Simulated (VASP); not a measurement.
**W: single point with PBE**

W:

```xyz
1
Lattice="-1.5918 1.5918 1.5918 1.5918 -1.5918 1.5918 1.5918 1.5918 -1.5918" Properties=species:S:1:pos:R:3 pbc="T T T"
W     0.0000    0.0000    0.0000
```

| Item | Value |
| --- | --- |
| Program | VASP 6.6.1 |
| Task | single point |
| Functional | PBE |
| Potentials or basis | VASP PAW PBE potentials, release 64 (W_sv) |
| Cutoff | 500 eV |
| k mesh | 18 × 18 × 18 |
| Occupations | gaussian, width 0.1 eV |
| Spin | no spin polarisation |

The pressure is 0.5 GPa and the band gap on the k mesh is zero (bands 7 and 8 overlap by 6.24 eV).

Levels at points of the mesh, in eV from the Fermi level:
```
           k point  band 3  band 4  band 5  band 6  band 7  band 8  band 9  band 10  band 11  band 12
(0.00, 0.00, 0.00)  -37.79  -37.79   -9.54   -1.20   -1.20   -1.20    2.22     2.22    14.48    14.48
(0.50, 0.00, 0.00)  -38.19  -37.79   -6.16   -3.48    0.62    2.11    3.06     6.00    10.80    11.44
(0.50, 0.50, 0.50)  -38.64  -38.64   -5.69   -5.69    5.04    5.04    5.04     8.11     8.11     8.11
```

It took 28 s on 1 thread of Intel(R) Xeon(R) Processor (Emerald Rapids) (shared host), peak memory 0.15 GiB.

Caveat: spin-orbit coupling is left out, which moves the levels of the heavy elements.
